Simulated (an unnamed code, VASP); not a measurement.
# One calculation of Fe, two programs

INCAR

```
SYSTEM = Fe
PREC = Accurate
ENCUT = 520
EDIFF = 1E-7
ISMEAR = -1
SIGMA = 0.03
LREAL = .FALSE.
LASPH = .TRUE.
NELM = 150
ALGO = Normal
ISIF = 2
LWAVE = .FALSE.
LCHARG = .TRUE.
ISPIN = 2
MAGMOM = 3
LORBIT = 11
LMAXMIX = 4
GGA = PE
LELF = .TRUE.
LVHAR = .TRUE.
NBANDS = 14
```

File KPOINTS:

```
Automatic mesh
0
G
  14 14 14
  0 0 0
```

POSCAR

```
Fe
1.0
    2.3678415350      0.0000000000      0.0000000000
    0.0000000000      2.3678415350      0.0000000000
    0.0000000000      0.0000000000      2.3678415350
Fe
1
Direct
    0.0000000000      0.0000000000      0.0000000000
```

Input for the unnamed code:

```yaml
crystal:
  lattice:
    - [2.367841535, 0.0, 0.0]
    - [0.0, 2.367841535, 0.0]
    - [0.0, 0.0, 2.367841535]
  atoms:
    - { symbol: Fe, position: [0.0, 0.0, 0.0], spin: 3.0 }
magnetization:
  spin_polarized: true
kpoints:
  mp_grid: { grid: [14, 14, 14] }
scf:
  occupations: { method: fermi_dirac, width: 0.03 }
hamiltonian:
  xc: pbe
  pseudopotentials: { kind: all_electron, lapw: { basis_error: 0.0005 } }
output:
  forces: true
  stress: true
  eigenvalues: true
```

Alike in both runs: task single point; functional PBE; k mesh 14 × 14 × 14; occupations fermi-dirac, width 0.03 eV; collinear spin.

|  | VASP | unnamed code |
| --- | --- | --- |
| version | VASP 6.6.1 | unnamed code |
| potentials or method | VASP PAW PBE potentials, release 64 (Fe), cutoff 520 eV | all-electron LAPW, scalar-relativistic |

The unnamed code gave:

```
pressure (GPa)                                                : 0.8
net moment per atom (μB)                                      : 2.44
size of the moment on the site where the two differ most (μB) : 2.46
```

Problem. Which values does VASP return?

Solution. Pressure (GPa): 0.5; net moment per atom (μB): 2.45; size of the moment on the site where the two differ most (μB): 2.44.

Site moments also hang on the region over which each program counts them. The unnamed code ran all-electron here, and VASP with PAW potentials.
